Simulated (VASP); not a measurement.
A run of VASP 6.6.1:

The input INCAR:

```
SYSTEM = LiH13O7
PREC     = Accurate       ! precision mode
ENCUT    = 650            ! plane-wave cutoff, eV
EDIFF    = 1E-6           ! SCF threshold, eV
ISMEAR   = -1             ! smearing method
SIGMA    = 0.02           ! smearing width, eV
LREAL    = .FALSE.        ! projectors in reciprocal space
LASPH    = .TRUE.         ! aspherical terms in the spheres
NELM     = 120            ! most SCF steps
ALGO     = Normal         ! electronic algorithm
ISIF     = 2              ! what is computed and relaxed
LWAVE    = .FALSE.        ! write WAVECAR
LCHARG   = .TRUE.         ! write CHGCAR
GGA      = PE             ! functional
IVDW     = 12             ! dispersion correction
LELF     = .TRUE.         ! ELF
LVHAR    = .TRUE.       
NBANDS   = 45             ! bands
GGA_COMPAT= .FALSE.
```

KPOINTS

```
regular mesh
0
G
  1 1 1
  0 0 0
```

Contents of POSCAR:

```
LiH13O7
1.0
    5.6378390000      0.0000000000      0.0000000000
    0.0000000000      5.6378390000      0.0000000000
    0.0000000000      0.0000000000      5.6378390000
O H Li
7 13 1
Direct
    0.3193244788      0.2989798041     -0.0008691273
    0.9808190692      0.1104323838      0.3553134455
    0.1598307437      0.6219936398      0.6981043623
    0.5493239520      0.4114165020      0.4896024878
    0.4207108433      0.8881417153      0.3071744333
    0.6935636154      1.0334456163      0.8194629183
    0.6971288112      0.6346048548      1.0734077365
    0.4305727780      0.1876782930     -0.0904069804
    0.4227328946      0.3962511168      0.1014041018
    1.0094293221      0.1720872128      0.5143460109
    1.0852562480      0.2038014920      0.2431605443
    0.1626154986      0.5219198349      0.8328190997
    0.0150589614      0.7182184521      0.7133406967
    0.6140295954      0.5614739974      0.4101216796
    0.3917103699      0.4562209031      0.5430981623
    0.2645162446      0.9629576155      0.3392257211
    0.4184759444      0.7765564075      0.1707391786
    0.8285976240      1.1456694666      0.8697836174
    0.6976609300      0.8083593732      0.9971019038
    0.7022194142      0.5462908749      0.9205477489
    0.6618493362      0.0474649950      0.4762285691
```

Potentials or basis: VASP PAW PBE potentials, release 64 (O, H, Li_sv).

Run with:

```sh
$ cat potpaw_PBE.64/O/POTCAR potpaw_PBE.64/H/POTCAR potpaw_PBE.64/Li_sv/POTCAR > POTCAR
$ mpirun -np 1 vasp_gam > vasp.out
```

Hardware: 1 thread of Intel Xeon 8481C, on a shared host.

Problem. How long does it take, and how much memory?

Solution. Run time: 28 s on 1 thread of Intel Xeon 8481C (shared host), peak memory 0.31 GiB. Counts: scf iterations 15, k points 1.
